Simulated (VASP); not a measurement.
# BeS (gw) (R3m) in VASP: notebook, part 2 of 2

VASP 6.6.1.

## Step 3: Single point, PBEsol

Input file INCAR:

```
PREC = Accurate ; ENCUT = 600
EDIFF = 1E-6 ; ISMEAR = 0
SIGMA = 0.01 ; LREAL = False
LASPH = True ; NELM = 120
ALGO = Normal ; ISIF = 2
LWAVE = False ; LCHARG = True
GGA = PS ; LELF = True
LVHAR = True ; NBANDS = 11
GGA_COMPAT = False
```

Input file KPOINTS:

```
regular mesh
0
Gamma
  6 6 6
```

Input file POSCAR:

```
BeS
1.0
    0.0373948194      2.4485454962      2.4485454962
    2.4485454962      0.0373948194      2.4485454962
    2.4485454962      2.4485454962      0.0373948194
Be S
1 1
Direct
    0.0007945805      0.0007945805      0.0007945805
    0.2492054195      0.2492054195      0.2492054195
```

Potentials or basis: VASP PAW PBE potentials, release 64 (Be, S).

Launch:

```
$ cat potpaw_PBE.64/Be/POTCAR potpaw_PBE.64/S/POTCAR > POTCAR
$ mpirun -np 1 vasp_std > vasp.out
```

OUTCAR:

```text
PREC = Accurate
   ENCUT = 600
   EDIFF = 1E-6
   ISMEAR = 0
   LREAL = False
   LASPH = True
   NELM = 120
   ISIF = 2
   GGA = PS

 ion  position               nearest neighbor table
   1  0.001  0.001  0.001-   2 2.10   2 2.10   2 2.10   2 2.12
   2  0.249  0.249  0.249-   1 2.10   1 2.10   1 2.10   1 2.12

  LATTYP: Found a trigonal (rhomboedric) cell.
 ALAT       =     3.4629681585
 COS(alpha) =     0.5152121738

  Lattice vectors:

 A1 = (   0.0373948194,   2.4485454962,   2.4485454962)
 A2 = (   2.4485454962,   0.0373948194,   2.4485454962)
 A3 = (   2.4485454962,   2.4485454962,   0.0373948194)

Analysis of symmetry for initial positions (statically):
=====================================================================
 Subroutine PRICEL returns:
 Original cell was already a primitive cell.

 Routine SETGRP: Setting up the symmetry group for a
 trigonal (rhombohedral) supercell.

 Subroutine GETGRP returns: Found  6 space group operations
 (whereof  6 operations were pure point group operations)
 out of a pool of 12 trial point group operations.

The static configuration has the point symmetry C_3v.

Analysis of symmetry for dynamics (positions and initial velocities):
=====================================================================
 Subroutine PRICEL returns:
 Original cell was already a primitive cell.

 Routine SETGRP: Setting up the symmetry group for a
 trigonal (rhombohedral) supercell.

 Subroutine GETGRP returns: Found  6 space group operations
 (whereof  6 operations were pure point group operations)
 out of a pool of 12 trial point group operations.

The dynamic configuration has the point symmetry C_3v.

 Subroutine INISYM returns: Found  6 space group operations
 (whereof  6 operations are pure point group operations),
 and found     1 'primitive' translations

----------------------------------------------------------------------------------------

                                     Primitive cell

  volume of cell :      28.6874

  direct lattice vectors                    reciprocal lattice vectors
     0.037394819  2.448545496  2.448545496    -0.208941372  0.205798366  0.205798366
     2.448545496  0.037394819  2.448545496     0.205798366 -0.208941372  0.205798366
     2.448545496  2.448545496  0.037394819     0.205798366  0.205798366 -0.208941372

  length of vectors
     3.462968158  3.462968158  3.462968158     0.358277032  0.358277032  0.358277032

  position of ions in fractional coordinates (direct lattice)
     0.000794580  0.000794580  0.000794580
     0.249205420  0.249205420  0.249205420

  ion indices of the primitive-cell ions
   primitive index   ion index
                 1           1
                 2           2

----------------------------------------------------------------------------------------

 KPOINTS: regular mesh

Automatic generation of k-mesh.
 Grid dimensions read from file:
 generate k-points for:    6    6    6

 Generating k-lattice:

  Cartesian coordinates                     Fractional coordinates (reciprocal lattice)
    -0.034823562  0.034299728  0.034299728     0.166666667  0.000000000 -0.000000000
     0.034299728 -0.034823562  0.034299728     0.000000000  0.166666667 -0.000000000
     0.034299728  0.034299728 -0.034823562     0.000000000  0.000000000  0.166666667

  Length of vectors
     0.059712839  0.059712839  0.059712839

  Shift w.r.t. Gamma in fractional coordinates (k-lattice)
     0.000000000  0.000000000  0.000000000

 Subroutine IBZKPT returns following result:
 ===========================================

 Found     32 irreducible k-points:

 Following reciprocal coordinates:
            Coordinates               Weight
  0.000000  0.000000  0.000000      1.000000
  0.166667 -0.000000 -0.000000      6.000000
  0.333333 -0.000000 -0.000000      6.000000
  0.500000  0.000000  0.000000      3.000000
  0.166667  0.166667 -0.000000      6.000000
  0.333333  0.166667 -0.000000     12.000000
[... 16 lines left out ...]
  0.500000  0.500000  0.166667      6.000000
 -0.333333  0.500000  0.166667     12.000000
 [... further k-points ...]
   k-points           NKPTS =     32   k-points in BZ     NKDIM =     32   number of bands    NBANDS=     11
   number of dos      NEDOS =    301   number of ions     NIONS =      2
   total plane-waves  NPLWV =  21952
   dimension x,y,z NGX =    28 NGY =   28 NGZ =   28
   dimension x,y,z NGXF=    56 NGYF=   56 NGZF=   56
   ions per type =               1   1
   NGX,Y,Z   is equivalent  to a cutoff of  13.44, 13.44, 13.44 a.u.
   NGXF,Y,Z  is equivalent  to a cutoff of  26.88, 26.88, 26.88 a.u.
 SYSTEM =  unknown system
   PREC   = accura    normal or accurate (medium, high low for compatibility)
   ISTART =      0    job   : 0-new  1-cont  2-samecut
   ICHARG =      2    charge: 1-file 2-atom 10-const
   ISPIN  =      1    spin polarized calculation?
   LNONCOLLINEAR =      F non collinear calculations
   LSORBIT =      F    spin-orbit coupling
   LASPH  =      T    aspherical Exc in radial PAW
   ENCUT  =  600.0 eV  44.10 Ry    6.64 a.u.   6.92  6.92  6.92*2*pi/ulx,y,z
   NELM   =    120;   NELMIN=  2; NELMDL= -5     # of ELM steps
   EDIFF  = 0.1E-05   stopping-criterion for ELM
   LREAL  =      F    real-space projection
   EDIFFG = 0.1E-04   stopping-criterion for IOM
   NSW    =      0    number of steps for IOM
   IBRION =     -1    ionic relax: 0-MD 1-quasi-New 2-CG
   NFREE  =      0    steps in history (QN), initial steepest desc. (CG)
   ISIF   =      2    stress and relaxation
   ISYM   =      2    0-nonsym 1-usesym 2-fastsym
   POTIM  = 0.5000    time-step for ionic-motion
   TEBEG  =    0.0;   TEEND  =   0.0 temperature during run
   PSTRESS=    0.0 pullay stress
   NELECT =       8.0000    total number of electrons
   NUPDOWN=      -1.0000    fix difference up-down
   EMIN   =  10.00;   EMAX   =-10.00  energy-range for DOS
   EFERMI =   0.00;   METHOD = LEGACY
   ISMEAR =     0;   SIGMA  =   0.01  broadening in eV -4-tet -1-fermi 0-gaus
   EFERMI_NEDOS =   21; number of points for ismear=-14 and -15
   IALGO  =     38    algorithm
   IMIX   =      4    mixing-type and parameters
     AMIX     =   0.40;   BMIX     =  1.00
     AMIX_MAG =   1.60;   BMIX_MAG =  1.00
  volume/ion in A,a.u.               =      14.34        96.80
  Fermi-wavevector in a.u.,A,eV,Ry     =   1.069567  2.021188 15.564703  1.143973
  Thomas-Fermi vector in A             =   2.205250
   LORBIT       =      0    0 simple, 1 ext, 2 COOP (PROOUT), +10 PAW based schemes
   GGA     = PS    functional components
   LHFCALC =     F    Hartree Fock is set to
   AEXX    =    0.0000 exact exchange contribution
   IVDW    =     0    specifies the selected vdW correction
   LEPSILON=     F    determine dielectric tensor
   LRPA    =     F    only Hartree local field effects (RPA)
 non-spin polarized calculation
 Gauss-broadening in eV      SIGMA  =   0.01
  energy-cutoff  :      600.00
  volume of cell :       28.69
 maximum number of plane-waves:       968
   NGX = 13   NGY = 13   NGZ = 13

 number of electron       7.9999999 magnetization

 Free energy of the ion-electron system (eV)
  ---------------------------------------------------
  ext. energy  EPLUGINS =         0.00000000
  ---------------------------------------------------
  free energy    TOTEN  =       -10.55524799 eV

  energy without entropy =      -10.55524799  energy(sigma->0) =      -10.55524799

 E-fermi :   4.2848     XC(G=0):  -9.8768

 val. band max:        4.1471485299   @ k =   0.0000   0.0000   0.0000
 cond. band min:       7.0189513712   @ k =   0.5000   0.5000   0.0000
 fundamental gap:      2.8718028413
 Fermi energy:         4.2848153169

 k-point     1 :       0.0000    0.0000    0.0000
  band No.  band energies     occupation
      1      -9.5923      2.00000
      2       3.9681      2.00000
      3       4.1471      2.00000
      4       4.1471      2.00000
      5       9.3498      0.00000
      6       9.8011      0.00000
      7       9.8011      0.00000
      8       9.8948      0.00000
      9      16.8722      0.00000
     10      16.8722      0.00000
     11      18.7219      0.00000
[... 309 lines left out ...]
 k-point    24 :      -0.3333    0.5000    0.1667
  band No.  band energies     occupation
      1      -7.3860      2.00000
      2      -0.5315      2.00000
      3       0.6377      2.00000
      4       0.8762      2.00000
      5       9.0699      0.00000
      6      10.6792      0.00000
      7      13.9248      0.00000
      8      14.5733      0.00000
      9      18.3669      0.00000
     10      18.5133      0.00000
     11      21.0581      0.00000

 [... further k-points ...]

------------------------ aborting loop because EDIFF is reached ----------------------------------------

  FORCE on cell =-STRESS in cart. coord.  units (eV):
  Direction    XX          YY          ZZ          XY          YZ          ZX
  --------------------------------------------------------------------------------------
  -------------------------------------------------------------------------------------
  Total       -0.1807462     -0.1807462     -0.1807462     -0.2257506     -0.2257506     -0.2257506
  in kB      -10.0945991    -10.0945991    -10.0945991    -12.6080758    -12.6080758    -12.6080758
  external PRESSURE =     -10.0945991 kB  Pullay stress =       0.0000000 kB

 VOLUME and BASIS-vectors are now :
 -----------------------------------------------------------------------------
  energy-cutoff  :      600.00
  volume of cell :       28.69
      direct lattice vectors                 reciprocal lattice vectors
     0.037394819  2.448545496  2.448545496    -0.208941372  0.205798366  0.205798366
     2.448545496  0.037394819  2.448545496     0.205798366 -0.208941372  0.205798366
     2.448545496  2.448545496  0.037394819     0.205798366  0.205798366 -0.208941372

 POSITION                                       TOTAL-FORCE (eV/Angst)
 -----------------------------------------------------------------------------------
      0.00392      0.00392      0.00392         0.000887      0.000887      0.000887
      1.22970      1.22970      1.22970        -0.000887     -0.000887     -0.000887
 -----------------------------------------------------------------------------------
    total drift:                               -0.000035     -0.000035     -0.000035

  FREE ENERGIE OF THE ION-ELECTRON SYSTEM (eV)
  ---------------------------------------------------
  free  energy   TOTEN  =       -10.5552479944 eV

  energy  without entropy=      -10.5552479944  energy(sigma->0) =      -10.55524799
```

Run time: 7.4 s. Hardware: 1 thread of Intel Xeon Platinum 8559C (Emerald Rapids), shared host; peak memory 0.15 GiB.

What came out:

```yaml
Free_energy: -10.5552 eV
Pressure: -1.0 GPa
Band_gap_on_the_k_mesh: 2.87 eV, indirect (least direct gap 5.20 eV)
```

Levels at points of the mesh, in eV from the valence-band top:
| k point | band 1 | band 2 | band 3 | band 4 | band 5 | band 6 | band 7 | band 8 |
| --- | --- | --- | --- | --- | --- | --- | --- | --- |
| (0.00, 0.00, 0.00) | -13.74 | -0.18 | 0.00 | 0.00 | 5.20 | 5.65 | 5.65 | 5.75 |
| (0.50, 0.00, 0.00) | -12.09 | -5.88 | -1.17 | -1.10 | 5.23 | 6.31 | 6.47 | 10.85 |
| (0.50, 0.50, 0.00) | -11.57 | -5.10 | -2.81 | -2.61 | 2.87 | 4.76 | 12.58 | 12.65 |
| (0.50, 0.50, 0.50) | -12.21 | -5.91 | -0.97 | -0.97 | 5.48 | 6.54 | 6.54 | 10.97 |

Caveat: the PAW data sets were made with another functional, which shifts forces and pressure a little.
